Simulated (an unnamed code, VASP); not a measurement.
## CaIn2Ge2: VASP beside the unnamed code

```xyz
5
Lattice="0.0000 4.6336 0.0000 4.6336 0.0000 0.0000 2.3168 2.3168 -5.3501" Properties=species:S:1:pos:R:3 pbc="T T T"
Ca    0.0000    0.0000    0.0000
In    2.3168    4.6336   -2.6750
In    4.6336    2.3168   -2.6750
Ge    2.3168    2.3168   -1.2213
Ge    4.6336    4.6336   -4.1288
```

Alike in both runs: functional r2SCAN; k mesh 7 × 7 × 7; no spin polarisation.

The unnamed code relaxed the structure, and its values are those at the end. VASP's run is a single point on that final structure, the one shown.

|  | VASP | unnamed code |
| --- | --- | --- |
| version | VASP 6.6.1 | unnamed code |
| potentials or method | VASP PAW PBE potentials, release 64 (Ca_sv, In_d, Ge_d) | PAW plane waves |
| plane-wave cutoff (eV) | 520 | 500 |
| occupations | fermi-dirac, width 0.1 eV | fermi-dirac |
| valence electrons in the cell | 64 | 64 |

|  | VASP | unnamed code | unnamed code less VASP |
| --- | --- | --- | --- |
| pressure (GPa) | 6.2 | 6.2 | -0.03 |

VASP's potentials were made for PBE, not for r2SCAN. The unnamed code's warnings: stress scf threshold loose.

Cost of the runs:

- unnamed code: 66 s of wall time on 2 threads of an Intel Xeon Platinum 8488C (Sapphire Rapids), started by `dft run input.yaml --threads 2 --pin off --max-ram 3584MiB --backend cpu --events-out ev --progress --plain --runs-dir out`.

Each run was timed once on a shared host, so it is rough. The unnamed code's time covers its whole relaxation, of 4 steps. The unnamed code was a development build.
